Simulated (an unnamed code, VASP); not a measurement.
## One calculation of Sc, two programs

```xyz
2
Lattice="3.2894 0.0000 0.0000 -1.6447 2.8487 0.0000 0.0000 0.0000 5.2648" Properties=species:S:1:pos:R:3 pbc="T T T"
Sc    0.0000    1.8991    1.3162
Sc    1.6447    0.9496    3.9486
```

Alike in both runs: task relaxation of cell and atoms; functional PBE; k mesh 15 × 15 × 8; occupations gaussian, width 0.1 eV; no spin polarisation.

```csv
,VASP,unnamed code
version,VASP 6.6.1,unnamed code
potentials or method,"VASP PAW PBE potentials, release 64 (Sc_sv)","scalar-relativistic, plane waves, PAW"
plane-wave cutoff (eV),600,420
valence electrons in the cell,22,22
```

VASP gave:

```
gap on the k mesh at the Fermi level, each at its own relaxed structure (eV)  : none
relaxed volume (Å³/atom)                                                      : 24.67
relaxed length of the cell vector where the two differ most in proportion (Å) : 5.167
```

Estimate the unnamed code's values.

gap on the k mesh at the Fermi level, each at its own relaxed structure (eV): none; relaxed volume (Å³/atom): 24.64; relaxed length of the cell vector where the two differ most in proportion (Å): 5.163.

A gap of «none» marks a metal or a gap that the smearing closes.

How long it took:

- unnamed code: 15 s of wall time on 2 threads of an Arm Neoverse V1, started by `dft run input.yaml --threads 2 --pin off --max-ram 5120MiB --backend cpu --events-out ev --progress --plain --runs-dir out`.

Each time is that of a single run on a host shared with other jobs, which can slow it. The unnamed code's time covers its whole relaxation, of 5 steps. The unnamed code was a development build.
